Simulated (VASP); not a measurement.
# InP (F-43m) in VASP: a series of runs

InP is run at these levels: r2SCAN, PBE; tasks: single point.

Everything below comes from runs of VASP 6.6.1. Logs are shortened: lines on timing, memory, paths and dates and some standing lists are left out, and cuts for length are marked.

### Step 1. The cell of the first run

It takes space group F-43m (No. 216, cubic). The conventional cell has a = 5.908 Å, b = 5.908 Å, c = 5.908 Å, α = 90.00°, β = 90.00°, γ = 90.00°. Within 3.4 Å of In (site symmetry -43m) lie 4 P at 2.56 Å. Within 3.4 Å of P (site symmetry -43m) lie 4 In at 2.56 Å.

### Step 2. Single point, r2SCAN

File POSCAR:

```
InP
1.0
    0.0000000000      2.9537876348      2.9537876348
    2.9537876348      0.0000000000      2.9537876348
    2.9537876348      2.9537876348      0.0000000000
In P
1 1
Direct
    0.0000000000      0.0000000000      0.0000000000
    0.2500000000      0.2500000000      0.2500000000
```

File INCAR.step1:

```
SYSTEM = InP
PREC     = Accurate       ! precision mode
ENCUT    = 550            ! plane-wave cutoff, eV
ISMEAR   = 0              ! smearing method
SIGMA    = 0.01           ! smearing width, eV
LREAL    = .FALSE.        ! projectors in reciprocal space
LASPH    = .TRUE.         ! aspherical terms in the spheres
NELM     = 120            ! most SCF steps
NBANDS   = 16             ! bands
GGA      = PE             ! functional
ALGO     = Normal         ! electronic algorithm
EDIFF    = 1E-5           ! SCF threshold, eV
LWAVE    = .TRUE.         ! write WAVECAR
LCHARG   = .FALSE.        ! write CHGCAR
GGA_COMPAT= .FALSE.
```

File INCAR.step2:

```
SYSTEM = InP
PREC     = Accurate       ! precision mode
ENCUT    = 550            ! plane-wave cutoff, eV
EDIFF    = 1E-6           ! SCF threshold, eV
ISMEAR   = 0              ! smearing method
SIGMA    = 0.01           ! smearing width, eV
LREAL    = .FALSE.        ! projectors in reciprocal space
LASPH    = .TRUE.         ! aspherical terms in the spheres
NELM     = 120            ! most SCF steps
ALGO     = Normal         ! electronic algorithm
ISIF     = 2              ! what is computed and relaxed
LWAVE    = .FALSE.        ! write WAVECAR
LCHARG   = .TRUE.         ! write CHGCAR
METAGGA  = R2SCAN         ! meta-GGA
LMIXTAU  = .TRUE.       
LELF     = .TRUE.         ! ELF
LVHAR    = .TRUE.       
NBANDS   = 16             ! bands
ISTART   = 1            
GGA_COMPAT= .FALSE.
```

File KPOINTS:

```
regular mesh
0
G
  6 6 6
  0 0 0
```

Potentials or basis: VASP PAW PBE potentials, release 64 (In_d, P).

Run with:

```bash
> cat potpaw_PBE.64/In_d/POTCAR potpaw_PBE.64/P/POTCAR > POTCAR
> cp INCAR.step1 INCAR
> mpirun -np 1 vasp_std > vasp.out
> cp INCAR.step2 INCAR
> mpirun -np 1 vasp_std > vasp.out
```

OUTCAR:

```text
SYSTEM = InP
   PREC = Accurate
   ENCUT = 550
   EDIFF = 1E-6
   ISMEAR = 0
   LREAL = .FALSE.
   LASPH = .TRUE.
   NELM = 120
   ISIF = 2
   METAGGA = R2SCAN
   ISTART = 1

 ion  position               nearest neighbor table
   1  0.000  0.000  0.000-   2 2.56   2 2.56   2 2.56   2 2.56
   2  0.250  0.250  0.250-   1 2.56   1 2.56   1 2.56   1 2.56

  LATTYP: Found a face centered cubic cell.
 ALAT       =     5.9075752696

  Lattice vectors:

 A1 = (   0.0000000000,   2.9537876348,   2.9537876348)
 A2 = (   2.9537876348,   0.0000000000,   2.9537876348)
 A3 = (   2.9537876348,   2.9537876348,   0.0000000000)

Analysis of symmetry for initial positions (statically):
=====================================================================
 Subroutine PRICEL returns:
 Original cell was already a primitive cell.

 Routine SETGRP: Setting up the symmetry group for a
 face centered cubic supercell.

 Subroutine GETGRP returns: Found 24 space group operations
 (whereof 24 operations were pure point group operations)
 out of a pool of 48 trial point group operations.

The static configuration has the point symmetry T_d .

Analysis of symmetry for dynamics (positions and initial velocities):
=====================================================================
 Subroutine PRICEL returns:
 Original cell was already a primitive cell.

 Routine SETGRP: Setting up the symmetry group for a
 face centered cubic supercell.

 Subroutine GETGRP returns: Found 24 space group operations
 (whereof 24 operations were pure point group operations)
 out of a pool of 48 trial point group operations.

The dynamic configuration has the point symmetry T_d .

 Subroutine INISYM returns: Found 24 space group operations
 (whereof 24 operations are pure point group operations),
 and found     1 'primitive' translations

----------------------------------------------------------------------------------------

                                     Primitive cell

  volume of cell :      51.5428

  direct lattice vectors                    reciprocal lattice vectors
     0.000000000  2.953787635  2.953787635    -0.169274187  0.169274187  0.169274187
     2.953787635  0.000000000  2.953787635     0.169274187 -0.169274187  0.169274187
     2.953787635  2.953787635  0.000000000     0.169274187  0.169274187 -0.169274187

  length of vectors
     4.177286534  4.177286534  4.177286534     0.293191492  0.293191492  0.293191492

  position of ions in fractional coordinates (direct lattice)
     0.000000000  0.000000000  0.000000000
     0.250000000  0.250000000  0.250000000

  ion indices of the primitive-cell ions
   primitive index   ion index
                 1           1
                 2           2

----------------------------------------------------------------------------------------

 KPOINTS: regular mesh

Automatic generation of k-mesh.
 Grid dimensions read from file:
 generate k-points for:    6    6    6

 Generating k-lattice:

  Cartesian coordinates                     Fractional coordinates (reciprocal lattice)
    -0.028212364  0.028212364  0.028212364     0.166666667  0.000000000  0.000000000
     0.028212364 -0.028212364  0.028212364     0.000000000  0.166666667  0.000000000
     0.028212364  0.028212364 -0.028212364     0.000000000  0.000000000  0.166666667

  Length of vectors
     0.048865249  0.048865249  0.048865249

  Shift w.r.t. Gamma in fractional coordinates (k-lattice)
     0.000000000  0.000000000  0.000000000

 Subroutine IBZKPT returns following result:
 ===========================================

 Found     16 irreducible k-points:

 Following reciprocal coordinates:
            Coordinates               Weight
  0.000000  0.000000  0.000000      1.000000
  0.166667  0.000000  0.000000      8.000000
  0.333333  0.000000  0.000000      8.000000
  0.500000  0.000000  0.000000      4.000000
  0.166667  0.166667  0.000000      6.000000
  0.333333  0.166667  0.000000     24.000000
[... 8 lines left out ...]
 -0.333333  0.333333  0.166667     24.000000
 -0.333333  0.500000  0.166667     12.000000
   k-points           NKPTS =     16   k-points in BZ     NKDIM =     16   number of bands    NBANDS=     16
   number of dos      NEDOS =    301   number of ions     NIONS =      2
   total plane-waves  NPLWV =  32768
   dimension x,y,z NGX =    32 NGY =   32 NGZ =   32
   dimension x,y,z NGXF=    64 NGYF=   64 NGZF=   64
   ions per type =               1   1
   NGX,Y,Z   is equivalent  to a cutoff of  12.74, 12.74, 12.74 a.u.
   NGXF,Y,Z  is equivalent  to a cutoff of  25.47, 25.47, 25.47 a.u.
 SYSTEM =  InP
   PREC   = accura    normal or accurate (medium, high low for compatibility)
   ISTART =      1    job   : 0-new  1-cont  2-samecut
   ICHARG =      0    charge: 1-file 2-atom 10-const
   ISPIN  =      1    spin polarized calculation?
   LNONCOLLINEAR =      F non collinear calculations
   LSORBIT =      F    spin-orbit coupling
   LASPH  =      T    aspherical Exc in radial PAW
   ENCUT  =  550.0 eV  40.42 Ry    6.36 a.u.   7.99  7.99  7.99*2*pi/ulx,y,z
   NELM   =    120;   NELMIN=  2; NELMDL=  0     # of ELM steps
   EDIFF  = 0.1E-05   stopping-criterion for ELM
   LREAL  =      F    real-space projection
   EDIFFG = 0.1E-04   stopping-criterion for IOM
   NSW    =      0    number of steps for IOM
   IBRION =     -1    ionic relax: 0-MD 1-quasi-New 2-CG
   NFREE  =      0    steps in history (QN), initial steepest desc. (CG)
   ISIF   =      2    stress and relaxation
   ISYM   =      2    0-nonsym 1-usesym 2-fastsym
   POTIM  = 0.5000    time-step for ionic-motion
   TEBEG  =    0.0;   TEEND  =   0.0 temperature during run
   PSTRESS=    0.0 pullay stress
   NELECT =      18.0000    total number of electrons
   NUPDOWN=      -1.0000    fix difference up-down
   EMIN   =  10.00;   EMAX   =-10.00  energy-range for DOS
   EFERMI =   0.00;   METHOD = LEGACY
   ISMEAR =     0;   SIGMA  =   0.01  broadening in eV -4-tet -1-fermi 0-gaus
   EFERMI_NEDOS =   21; number of points for ismear=-14 and -15
   IALGO  =     38    algorithm
   IMIX   =      4    mixing-type and parameters
     AMIX     =   0.40;   BMIX     =  1.00
     AMIX_MAG =   1.60;   BMIX_MAG =  1.00
  volume/ion in A,a.u.               =      25.77       173.91
  Fermi-wavevector in a.u.,A,eV,Ry     =   1.152860  2.178589 18.083301  1.329085
  Thomas-Fermi vector in A             =   2.289508
   LORBIT       =      0    0 simple, 1 ext, 2 COOP (PROOUT), +10 PAW based schemes
   METAGGA = R2SCAN    functional components
   LHFCALC =     F    Hartree Fock is set to
   AEXX    =    0.0000 exact exchange contribution
   IVDW    =     0    specifies the selected vdW correction
   LEPSILON=     F    determine dielectric tensor
   LRPA    =     F    only Hartree local field effects (RPA)
 non-spin polarized calculation
 Gauss-broadening in eV      SIGMA  =   0.01
  energy-cutoff  :      550.00
  volume of cell :       51.54
 maximum number of plane-waves:      1527
   NGX = 15   NGY = 15   NGZ = 15

 number of electron      18.0000009 magnetization

 Free energy of the ion-electron system (eV)
  ---------------------------------------------------
  ext. energy  EPLUGINS =         0.00000000
  ---------------------------------------------------
  free energy    TOTEN  =       -32.28872359 eV

  energy without entropy =      -32.28872359  energy(sigma->0) =      -32.28872359

 E-fermi :   4.8282     XC(G=0):  -9.7688

 val. band max:        4.7588388353   @ k =   0.0000   0.0000   0.0000
 cond. band min:       5.7875695102   @ k =   0.0000   0.0000   0.0000
 fundamental gap:      1.0287306748
 Fermi energy:         4.8281894599

 k-point     1 :       0.0000    0.0000    0.0000
  band No.  band energies     occupation
      1      -9.8588      2.00000
      2      -9.8588      2.00000
      3      -9.8588      2.00000
      4      -9.6924      2.00000
      5      -9.6924      2.00000
      6      -7.0763      2.00000
[... 8 lines left out ...]
     15      14.6402      0.00000
     16      14.6402      0.00000

 k-point     2 :       0.1667    0.0000    0.0000
  band No.  band energies     occupation
      1      -9.8919      2.00000
      2      -9.8464      2.00000
      3      -9.8464      2.00000
      4      -9.6919      2.00000
      5      -9.6919      2.00000
      6      -6.7583      2.00000
[... 8 lines left out ...]
     15      13.8045      0.00000
     16      14.6953      0.00000

 k-point     3 :       0.3333    0.0000    0.0000
  band No.  band energies     occupation
      1      -9.9527      2.00000
      2      -9.8257      2.00000
      3      -9.8257      2.00000
      4      -9.6861      2.00000
      5      -9.6861      2.00000
      6      -5.9448      2.00000
[... 8 lines left out ...]
     15      14.3169      0.00000
     16      14.3169      0.00000

 k-point     4 :       0.5000    0.0000    0.0000
  band No.  band energies     occupation
      1      -9.9810      2.00000
      2      -9.8182      2.00000
      3      -9.8182      2.00000
      4      -9.6803      2.00000
      5      -9.6803      2.00000
      6      -5.3501      2.00000
[... 8 lines left out ...]
     15      15.9332      0.00000
     16      15.9332      0.00000
[... 172 lines left out ...]
 k-point    14 :       0.5000    0.3333    0.1667
  band No.  band energies     occupation
      1      -9.9959      2.00000
      2      -9.8028      2.00000
      3      -9.7856      2.00000
      4      -9.7112      2.00000
      5      -9.6745      2.00000
      6      -5.3151      2.00000
[... 8 lines left out ...]
     15      16.3966      0.00000
     16      17.0759      0.00000

 k-point    15 :      -0.3333    0.3333    0.1667
  band No.  band energies     occupation
      1     -10.0067      2.00000
      2      -9.8024      2.00000
      3      -9.7744      2.00000
      4      -9.7062      2.00000
      5      -9.6791      2.00000
      6      -4.8446      2.00000
[... 8 lines left out ...]
     15      16.4119      0.00000
     16      16.8852      0.00000

 k-point    16 :      -0.3333    0.5000    0.1667
  band No.  band energies     occupation
      1     -10.0259      2.00000
      2      -9.7853      2.00000
      3      -9.7598      2.00000
      4      -9.7214      2.00000
      5      -9.6706      2.00000
      6      -4.6438      2.00000
[... 8 lines left out ...]
     15      16.5475      0.00000
     16      17.3021      0.00000

------------------------ aborting loop because EDIFF is reached ----------------------------------------

  FORCE on cell =-STRESS in cart. coord.  units (eV):
  Direction    XX          YY          ZZ          XY          YZ          ZX
  --------------------------------------------------------------------------------------
  -------------------------------------------------------------------------------------
  Total       -0.0377924     -0.0377924     -0.0377924      0.0000000     -0.0000000     -0.0000000
  in kB       -1.1747546     -1.1747546     -1.1747546      0.0000000     -0.0000000     -0.0000000
  external PRESSURE =      -1.1747546 kB  Pullay stress =       0.0000000 kB

 VOLUME and BASIS-vectors are now :
 -----------------------------------------------------------------------------
  energy-cutoff  :      550.00
  volume of cell :       51.54
      direct lattice vectors                 reciprocal lattice vectors
     0.000000000  2.953787635  2.953787635    -0.169274187  0.169274187  0.169274187
     2.953787635  0.000000000  2.953787635     0.169274187 -0.169274187  0.169274187
     2.953787635  2.953787635  0.000000000     0.169274187  0.169274187 -0.169274187

 POSITION                                       TOTAL-FORCE (eV/Angst)
 -----------------------------------------------------------------------------------
      0.00000      0.00000      0.00000        -0.000000     -0.000000      0.000000
      1.47689      1.47689      1.47689         0.000000      0.000000     -0.000000
 -----------------------------------------------------------------------------------
    total drift:                               -0.000000     -0.000000     -0.000000

  FREE ENERGIE OF THE ION-ELECTRON SYSTEM (eV)
  ---------------------------------------------------
  free  energy   TOTEN  =       -32.2887235863 eV

  energy  without entropy=      -32.2887235863  energy(sigma->0) =      -32.28872359
```

Run time: 33 s. Hardware: 1 thread of Intel Xeon Platinum 8375C at 2.90GHz (Ice Lake), shared host; peak memory 0.18 GiB.

What came out:

| Property | Result |
| --- | --- |
| Free energy | -32.2887 eV |
| Pressure | -0.1 GPa |
| Band gap on the k mesh | 1.03 eV, direct |

Levels at points of the mesh, in eV from the valence-band top:
| k point | band 6 | band 7 | band 8 | band 9 | band 10 | band 11 | band 12 | band 13 |
| --- | --- | --- | --- | --- | --- | --- | --- | --- |
| (0.00, 0.00, 0.00) | -11.84 | 0.00 | 0.00 | 0.00 | 1.03 | 4.44 | 4.44 | 4.44 |
| (0.50, 0.00, 0.00) | -10.11 | -5.75 | -0.97 | -0.97 | 1.80 | 5.15 | 5.15 | 7.49 |
| (0.50, 0.50, 0.00) | -9.46 | -5.77 | -2.33 | -2.33 | 2.04 | 2.54 | 9.72 | 10.15 |

Caveat: the PAW data sets were made with another functional, which shifts forces and pressure a little; spin-orbit coupling is left out, which moves the levels of the heavy elements. r2SCAN opens gaps a little over a GGA but as a rule still falls short of measured ones.

(Part 1 of 2 ends here.)
